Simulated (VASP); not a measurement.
A run of VASP 6.6.1 is set up as follows.

File POSCAR:

```
WSe2
1.0
    3.2996683534      0.0000000000      0.0000000000
   -1.6498341767      2.8575966181      0.0000000000
    0.0000000000      0.0000000000     13.1485346418
W Se
2 4
Direct
    0.6666666667      0.3333333333      0.7500000000
    0.3333333333      0.6666666667      0.2500000000
    0.3333333333      0.6666666667      0.8766615397
    0.6666666667      0.3333333333      0.3766615397
    0.3333333333      0.6666666667      0.6233384603
    0.6666666667      0.3333333333      0.1233384603
```

File INCAR.step1:

```
SYSTEM = WSe2
  ALGO = Normal
  EDIFF = 1E-5
  ENCUT = 520
  GGA = PE
  ISIF = 2
  ISMEAR = 0
  KPAR = 4
  LASPH = .True.
  LCHARG = .False.
  LREAL = .False.
  LWAVE = .True.
  NBANDS = 35
  NELM = 80
  PREC = Accurate
  SIGMA = 0.01
```

File INCAR.step2:

```
SYSTEM = WSe2
  ALGO = Normal
  EDIFF = 1E-6
  ENCUT = 520
  GGA = PE
  HFSCREEN = 0.2079
  ISIF = 2
  ISMEAR = 0
  ISTART = 1
  KPAR = 4
  LASPH = .True.
  LCHARG = .False.
  LHFCALC = .True.
  LREAL = .False.
  LWAVE = .False.
  NBANDS = 35
  NELM = 80
  PREC = Accurate
  PRECFOCK = Fast
  SIGMA = 0.01
```

The input KPOINTS:

```
k-points
0
Gamma
  6 6 2
  0 0 0
```

Potentials or basis: VASP PAW PBE potentials, release 64 (W_sv, Se).

The run is started by

```console
$ cat potpaw_PBE.64/W_sv/POTCAR potpaw_PBE.64/Se/POTCAR > POTCAR
$ cp INCAR.step1 INCAR
$ mpirun -np 4 vasp_std > vasp.out
$ cp INCAR.step2 INCAR
$ mpirun -np 4 vasp_std > vasp.out
```

(1) Predict the largest force.

(2) What does it give for the pressure?

(3) What does it give for the band gap on the k mesh?

Results:

(1) 0.277 eV/Å.

(2) -1.1 GPa.

(3) 1.53 eV (least direct gap 1.94 eV).

Caveat: the PAW data sets were made with another functional, which shifts forces and pressure a little; spin-orbit coupling is left out, which moves the levels of the heavy elements; this functional lacks dispersion, which binds layers or chains, so the pressure and a relaxed spacing across them are unreliable.

Timing: the HSE06 single point behind this (6 atoms in its input) took 35 min on 4 MPI ranks of Intel Xeon Platinum 8259CL (Skylake/Cascade Lake). The host was shared, so the time is rough.
